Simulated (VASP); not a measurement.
# TaCl3F (Immm) in VASP: single point with PBE

Aim: the single point of TaCl3F with PBE.

Everything below comes from runs of VASP 6.6.1. Logs are shortened: lines on timing, memory, paths and dates and some standing lists are left out, and cuts for length are marked.

### 1 The cell of the first run

The structure is orthorhombic, space group Immm (No. 71). The conventional cell has a = 4.112 Å, b = 4.843 Å, c = 14.774 Å, α = 90.00°, β = 90.00°, γ = 90.00°. Within 2.7 Å of Ta (site symmetry mmm) lie 2 F at 2.06 Å and 4 Cl at 2.32 to 2.42 Å. Within 3.1 Å of Cl (site symmetry mm2) lie 1 Ta at 2.32 Å. Cl (site symmetry mmm) has 2 Ta at 2.42 Å and 4 F at 3.18 Å within 3.2 Å. Within 2.7 Å of F (site symmetry mmm) lie 2 Ta at 2.06 Å.

### 2 Single point, PBE

File INCAR:

```
SYSTEM = TaCl3F
PREC     = Accurate       ! precision mode
ENCUT    = 520            ! plane-wave cutoff, eV
EDIFF    = 1E-6           ! SCF threshold, eV
ISMEAR   = 0              ! smearing method
SIGMA    = 0.1            ! smearing width, eV
LREAL    = .FALSE.        ! projectors in reciprocal space
LASPH    = .TRUE.         ! aspherical terms in the spheres
NELM     = 80             ! most SCF steps
ALGO     = Normal         ! electronic algorithm
ISIF     = 2              ! what is computed and relaxed
LWAVE    = .FALSE.        ! write WAVECAR
LCHARG   = .FALSE.        ! write CHGCAR
GGA      = PE             ! functional
NBANDS   = 28             ! bands
```

File KPOINTS:

```
Automatic mesh
0
G
  10 10 10
  0 0 0
```

File POSCAR:

```
TaCl3F
1.0
   -2.0558561385      2.4214667537      7.3869617374
    2.0558561385     -2.4214667537      7.3869617374
    2.0558561385      2.4214667537     -7.3869617374
Ta Cl F
1 3 1
Direct
    0.0000000000      0.0000000000      0.0000000000
    0.8427337527      0.8427337527      0.0000000000
    0.1572662473      0.1572662473      0.0000000000
    0.5000000000      0.0000000000      0.5000000000
    0.0000000000      0.5000000000      0.5000000000
```

Potentials or basis: VASP PAW PBE potentials, release 64 (Ta_pv, Cl, F).

Command:

```bash
$ cat potpaw_PBE.64/Ta_pv/POTCAR potpaw_PBE.64/Cl/POTCAR potpaw_PBE.64/F/POTCAR > POTCAR
$ mpirun -np 1 vasp_std > vasp.out
```

OUTCAR:

```text
SYSTEM = TaCl3F
   PREC = Accurate
   ENCUT = 520
   EDIFF = 1E-6
   ISMEAR = 0
   LREAL = .FALSE.
   LASPH = .TRUE.
   NELM = 80
   ISIF = 2
   GGA = PE

 ion  position               nearest neighbor table
   1  0.000  0.000  0.000-   5 2.06   5 2.06   2 2.32   3 2.32   4 2.42   4 2.42
   2  0.843  0.843  0.000-   1 2.32
   3  0.157  0.157  0.000-   1 2.32
   4  0.500  0.000  0.500-   1 2.42   1 2.42
   5  0.000  0.500  0.500-   1 2.06   1 2.06

  LATTYP: Found a body centered orthorhombic cell.
 ALAT       =     4.1117122770
 B/A-ratio  =     1.1778386184
 C/A-ratio  =     3.5931316394

  Lattice vectors:

 A1 = (  -2.0558561385,   2.4214667537,   7.3869617374)
 A2 = (   2.0558561385,  -2.4214667537,   7.3869617374)
 A3 = (   2.0558561385,   2.4214667537,  -7.3869617374)

Analysis of symmetry for initial positions (statically):
=====================================================================
 Subroutine PRICEL returns:
 Original cell was already a primitive cell.

 Routine SETGRP: Setting up the symmetry group for a
 body centered orthorhombic supercell.

 Subroutine GETGRP returns: Found  8 space group operations
 (whereof  8 operations were pure point group operations)
 out of a pool of  8 trial point group operations.

The static configuration has the point symmetry D_2h.

Analysis of symmetry for dynamics (positions and initial velocities):
=====================================================================
 Subroutine PRICEL returns:
 Original cell was already a primitive cell.

 Routine SETGRP: Setting up the symmetry group for a
 body centered orthorhombic supercell.

 Subroutine GETGRP returns: Found  8 space group operations
 (whereof  8 operations were pure point group operations)
 out of a pool of  8 trial point group operations.

The dynamic configuration has the point symmetry D_2h.

 Subroutine INISYM returns: Found  8 space group operations
 (whereof  8 operations are pure point group operations),
 and found     1 'primitive' translations

----------------------------------------------------------------------------------------

                                     Primitive cell

  volume of cell :     147.0947

  direct lattice vectors                    reciprocal lattice vectors
    -2.055856138  2.421466754  7.386961737     0.000000000  0.206486420  0.067686827
     2.055856138 -2.421466754  7.386961737     0.243207679  0.000000000  0.067686827
     2.055856138  2.421466754 -7.386961737     0.243207679  0.206486420  0.000000000

  length of vectors
     8.040973163  8.040973163  8.040973163     0.217297372  0.252450949  0.319040149

  position of ions in fractional coordinates (direct lattice)
     0.000000000  0.000000000  0.000000000
     0.842733753  0.842733753  0.000000000
     0.157266247  0.157266247  0.000000000
     0.500000000  0.000000000  0.500000000
     0.000000000  0.500000000  0.500000000

  ion indices of the primitive-cell ions
   primitive index   ion index
                 1           1
                 2           2
                 3           3
                 4           4
                 5           5

----------------------------------------------------------------------------------------

 KPOINTS: Automatic mesh

Automatic generation of k-mesh.
 Grid dimensions read from file:
 generate k-points for:   10   10   10

 Generating k-lattice:

  Cartesian coordinates                     Fractional coordinates (reciprocal lattice)
     0.000000000  0.020648642  0.006768683     0.100000000 -0.000000000  0.000000000
     0.024320768  0.000000000  0.006768683    -0.000000000  0.100000000  0.000000000
     0.024320768  0.020648642  0.000000000     0.000000000 -0.000000000  0.100000000

  Length of vectors
     0.021729737  0.025245095  0.031904015

  Shift w.r.t. Gamma in fractional coordinates (k-lattice)
     0.000000000  0.000000000  0.000000000

 Subroutine IBZKPT returns following result:
 ===========================================

 Found    171 irreducible k-points:

 Following reciprocal coordinates:
            Coordinates               Weight
  0.000000  0.000000  0.000000      1.000000
  0.100000  0.000000  0.000000      4.000000
  0.200000  0.000000  0.000000      4.000000
  0.300000  0.000000  0.000000      4.000000
  0.400000  0.000000  0.000000      4.000000
  0.500000  0.000000  0.000000      2.000000
[... 16 lines left out ...]
 -0.400000  0.200000  0.000000      8.000000
 -0.300000  0.200000  0.000000      8.000000
 [... further k-points ...]
   k-points           NKPTS =    171   k-points in BZ     NKDIM =    171   number of bands    NBANDS=     28
   number of dos      NEDOS =    301   number of ions     NIONS =      5
   total plane-waves  NPLWV = 216000
   dimension x,y,z NGX =    60 NGY =   60 NGZ =   60
   dimension x,y,z NGXF=   120 NGYF=  120 NGZF=  120
   ions per type =               1   3   1
   NGX,Y,Z   is equivalent  to a cutoff of  12.40, 12.40, 12.40 a.u.
   NGXF,Y,Z  is equivalent  to a cutoff of  24.81, 24.81, 24.81 a.u.
 SYSTEM =  TaCl3F
   PREC   = accura    normal or accurate (medium, high low for compatibility)
   ISTART =      0    job   : 0-new  1-cont  2-samecut
   ICHARG =      2    charge: 1-file 2-atom 10-const
   ISPIN  =      1    spin polarized calculation?
   LNONCOLLINEAR =      F non collinear calculations
   LSORBIT =      F    spin-orbit coupling
   LASPH  =      T    aspherical Exc in radial PAW
   ENCUT  =  520.0 eV  38.22 Ry    6.18 a.u.  14.95 14.95 14.95*2*pi/ulx,y,z
   NELM   =     80;   NELMIN=  2; NELMDL= -5     # of ELM steps
   EDIFF  = 0.1E-05   stopping-criterion for ELM
   LREAL  =      F    real-space projection
   EDIFFG = 0.1E-04   stopping-criterion for IOM
   NSW    =      0    number of steps for IOM
   IBRION =     -1    ionic relax: 0-MD 1-quasi-New 2-CG
   NFREE  =      0    steps in history (QN), initial steepest desc. (CG)
   ISIF   =      2    stress and relaxation
   ISYM   =      2    0-nonsym 1-usesym 2-fastsym
   POTIM  = 0.5000    time-step for ionic-motion
   TEBEG  =    0.0;   TEEND  =   0.0 temperature during run
   PSTRESS=    0.0 pullay stress
   NELECT =      39.0000    total number of electrons
   NUPDOWN=      -1.0000    fix difference up-down
   EMIN   =  10.00;   EMAX   =-10.00  energy-range for DOS
   EFERMI =   0.00;   METHOD = LEGACY
   ISMEAR =     0;   SIGMA  =   0.10  broadening in eV -4-tet -1-fermi 0-gaus
   EFERMI_NEDOS =   21; number of points for ismear=-14 and -15
   IALGO  =     38    algorithm
   IMIX   =      4    mixing-type and parameters
     AMIX     =   0.40;   BMIX     =  1.00
     AMIX_MAG =   1.60;   BMIX_MAG =  1.00
  volume/ion in A,a.u.               =      29.42       198.53
  Fermi-wavevector in a.u.,A,eV,Ry     =   1.051713  1.987450 15.049414  1.106101
  Thomas-Fermi vector in A             =   2.186767
   LORBIT       =      0    0 simple, 1 ext, 2 COOP (PROOUT), +10 PAW based schemes
   GGA     = PE    functional components
   LHFCALC =     F    Hartree Fock is set to
   AEXX    =    0.0000 exact exchange contribution
   IVDW    =     0    specifies the selected vdW correction
   LEPSILON=     F    determine dielectric tensor
   LRPA    =     F    only Hartree local field effects (RPA)
 non-spin polarized calculation
 Gauss-broadening in eV      SIGMA  =   0.10
  energy-cutoff  :      520.00
  volume of cell :      147.09
 maximum number of plane-waves:      3989
   NGX = 29   NGY = 29   NGZ = 29

 number of electron      38.9999994 magnetization

 Free energy of the ion-electron system (eV)
  ---------------------------------------------------
  ext. energy  EPLUGINS =         0.00000000
  ---------------------------------------------------
  free energy    TOTEN  =       -27.01867616 eV

  energy without entropy =      -26.99895610  energy(sigma->0) =      -27.00881613

 E-fermi :   1.1362     XC(G=0):  -7.3464

 val. band max:        1.1354328303   @ k =  -0.2000   0.5000   0.2000
 cond. band min:       1.1388604504   @ k =  -0.2000   0.4000   0.2000
 fundamental gap:      0.0034276202
 Fermi energy:         1.1362299821

 k-point     1 :       0.0000    0.0000    0.0000
  band No.  band energies     occupation
      1     -35.9745      2.00000
      2     -35.8658      2.00000
      3     -35.7846      2.00000
      4     -25.3653      2.00000
      5     -16.3575      2.00000
      6     -14.9301      2.00000
[... 20 lines left out ...]
     27       7.4902      0.00000
     28       7.8798      0.00000

 k-point     2 :       0.1000    0.0000    0.0000
  band No.  band energies     occupation
      1     -35.9745      2.00000
      2     -35.8657      2.00000
      3     -35.7856      2.00000
      4     -25.3651      2.00000
      5     -16.3182      2.00000
      6     -14.9296      2.00000
[... 20 lines left out ...]
     27       7.5357      0.00000
     28       7.8849      0.00000

 k-point     3 :       0.2000    0.0000    0.0000
  band No.  band energies     occupation
      1     -35.9745      2.00000
      2     -35.8657      2.00000
      3     -35.7883      2.00000
      4     -25.3648      2.00000
      5     -16.2114      2.00000
      6     -14.9292      2.00000
[... 20 lines left out ...]
     27       7.6237      0.00000
     28       7.9203      0.00000

 k-point     4 :       0.3000    0.0000    0.0000
  band No.  band energies     occupation
      1     -35.9744      2.00000
      2     -35.8656      2.00000
      3     -35.7916      2.00000
      4     -25.3643      2.00000
      5     -16.0702      2.00000
      6     -14.9318      2.00000
[... 578 lines left out ...]
     27       7.5101      0.00000
     28       7.7853      0.00000

 k-point    23 :      -0.4000    0.2000    0.0000
  band No.  band energies     occupation
      1     -36.0214      2.00000
      2     -35.8648      2.00000
      3     -35.7934      2.00000
      4     -25.1515      2.00000
      5     -15.9281      2.00000
      6     -14.9250      2.00000
[... 20 lines left out ...]
     27       7.7763      0.00000
     28       7.8759      0.00000

 k-point    24 :      -0.3000    0.2000    0.0000
  band No.  band energies     occupation
      1     -36.0215      2.00000
      2     -35.8648      2.00000
      3     -35.7908      2.00000
      4     -25.1518      2.00000
      5     -16.0530      2.00000
      6     -14.9187      2.00000
[... 20 lines left out ...]
     27       7.9481      0.00000
     28       8.1519      0.00000

 [... further k-points ...]
[... 5 lines left out ...]
  --------------------------------------------------------------------------------------
  -------------------------------------------------------------------------------------
  Total        0.0507768     -0.0125836     -0.0624760      0.0000000      0.0000000      0.0000000
  in kB        0.5530687     -0.1370626     -0.6804977      0.0000000      0.0000000      0.0000000
  external PRESSURE =      -0.0881639 kB  Pullay stress =       0.0000000 kB

 VOLUME and BASIS-vectors are now :
 -----------------------------------------------------------------------------
  energy-cutoff  :      520.00
  volume of cell :      147.09
      direct lattice vectors                 reciprocal lattice vectors
    -2.055856138  2.421466754  7.386961737     0.000000000  0.206486420  0.067686827
     2.055856138 -2.421466754  7.386961737     0.243207679  0.000000000  0.067686827
     2.055856138  2.421466754 -7.386961737     0.243207679  0.206486420  0.000000000

 POSITION                                       TOTAL-FORCE (eV/Angst)
 -----------------------------------------------------------------------------------
      0.00000      0.00000      0.00000         0.000000     -0.000000     -0.000000
      0.00000      0.00000     12.45048        -0.000000      0.000000     -0.001043
      0.00000      0.00000      2.32344        -0.000000      0.000000      0.001043
      0.00000      2.42147      0.00000         0.000000     -0.000000     -0.000000
      2.05586      0.00000      0.00000         0.000000     -0.000000     -0.000000
 -----------------------------------------------------------------------------------
    total drift:                               -0.000000      0.000000     -0.000000

  FREE ENERGIE OF THE ION-ELECTRON SYSTEM (eV)
  ---------------------------------------------------
  free  energy   TOTEN  =       -27.0186761570 eV

  energy  without entropy=      -26.9989560954  energy(sigma->0) =      -27.00881613
```

It took 45 min on 1 thread of Oxide Virtual Turin-like, shared host; peak memory 0.87 GiB.

What came out:

```
Free energy : -27.0187 eV
Pressure    : 0.0 GPa
```

Stress tensor (GPa, compression positive):
```
 0.06  0.00  0.00
 0.00 -0.01  0.00
 0.00  0.00 -0.07
```

Levels at points of the mesh, in eV from the Fermi level:
```csv
k point,band 15,band 16,band 17,band 18,band 19,band 20,band 21,band 22,band 23,band 24
"(0.00, 0.00, 0.00)",-4.47,-4.09,-3.57,-3.27,-3.22,-1.13,-0.15,0.25,0.48,2.09
"(0.50, 0.00, 0.00)",-4.15,-4.03,-3.66,-3.32,-3.10,0.31,0.56,0.87,2.15,4.42
"(0.00, 0.50, 0.00)",-4.31,-4.00,-3.93,-3.64,-3.32,-0.01,0.14,0.60,1.04,4.59
"(0.50, 0.50, 0.00)",-4.08,-4.05,-3.92,-3.63,-3.04,0.89,1.11,1.42,4.30,5.14
"(0.50, 0.50, 0.50)",-4.33,-4.00,-3.93,-3.50,-3.35,-1.13,0.02,0.34,0.48,2.01
```

Caveat: spin-orbit coupling is left out, which moves the levels of the heavy elements; an odd number of electrons without spin polarisation forces a metal; a magnetic or distorted state may lie lower.
